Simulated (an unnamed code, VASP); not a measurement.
One calculation of WS2, two programs

```
S W
1.0
     3.22300    0.00000    0.00000
    -1.61150    2.79120    0.00000
     0.00000    0.00000   32.29109
S W
2 1
Direct
  0.33333 0.66667 0.45501
  0.33333 0.66667 0.54500
  0.66667 0.33333 0.50001
```

Alike in both runs: task single point; functional PBE; dispersion D3(BJ); k mesh 12 × 12 × 1; occupations gaussian, width 0.02 eV; no spin polarisation.

|  | VASP | unnamed code |
| --- | --- | --- |
| version | VASP 6.6.1 | unnamed code |
| potentials or method | VASP PAW PBE potentials, release 64 (S, W_sv) | scalar-relativistic, plane waves, PAW |
| plane-wave cutoff (eV) | 520 | 420 |
| valence electrons in the cell | 26 | 26 |

The unnamed code gave:

* gap on the k mesh at the Fermi level (eV): 0.74
* least direct gap on the mesh (eV): 1.42
* rms of the force components (eV/Å): 1.063

**Question.** What did VASP give for the same quantities?

**Answer.** gap on the k mesh at the Fermi level (eV): 0.75; least direct gap on the mesh (eV): 1.42; rms of the force components (eV/Å): 1.062.

Neither program's run includes spin-orbit coupling.

Time and hardware:

|  | VASP | unnamed code |
| --- | --- | --- |
| wall time | not given | 11 s |
| run on | 1 core | 1 thread |
| processor | AMD EPYC 7R13 (Zen 3) | Arm Neoverse V2 |
| launch command | `mpirun -np 1 vasp_std > vasp.out` | `dft run input.yaml --threads 1 --pin off --max-ram 3072MiB --backend cpu --events-out ev --progress --plain --runs-dir out` |

Each time is that of a single run on a shared host, so it is rough. A time includes anything else that the run computed. The unnamed code was a development build.
